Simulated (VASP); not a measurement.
Here is a VASP 6.6.1 calculation.

Contents of INCAR:

```
PREC     = Accurate       # precision mode
ENCUT    = 520            # plane-wave cutoff, eV
EDIFF    = 1E-6           # SCF threshold, eV
ISMEAR   = -1             # smearing method
SIGMA    = 0.05           # smearing width, eV
LREAL    = False          # projectors in reciprocal space
LASPH    = True           # aspherical terms in the spheres
NELM     = 150            # most SCF steps
ALGO     = Normal         # electronic algorithm
ISIF     = 2              # what is computed and relaxed
LWAVE    = False          # write WAVECAR
LCHARG   = False          # write CHGCAR
ISPIN    = 2              # spin polarisation
MAGMOM   = 2.5            # initial moments
LORBIT   = 11             # projections on sites
LMAXMIX  = 4              # l up to which the mixer works
NBANDS   = 14             # bands
```

The input KPOINTS:

```
regular mesh
0
Gamma
  21 21 21
```

POSCAR

```
Fe
1.0
   -1.3757097536      1.3757097536      1.3757097536
    1.3757097536     -1.3757097536      1.3757097536
    1.3757097536      1.3757097536     -1.3757097536
Fe
1
Direct
    0.0000000000      0.0000000000      0.0000000000
```

Potentials or basis: VASP PAW LDA potentials, release 64 (Fe).

Command:

```console
$ cat potpaw_LDA.64/Fe/POTCAR > POTCAR
$ mpirun -np 1 vasp_std > vasp.out
```

**Question.** Predict the net moment.

**Answer.** 1.97 μB per cell.

**Question.** Predict the band gap on the k mesh.

**Answer.** Zero (filled and empty bands overlap).

Timing: the LDA single point behind this needed 38 s of wall time on one MPI rank of AMD EPYC 9R45 (Zen 5). The host was shared with other jobs, which can slow a run.
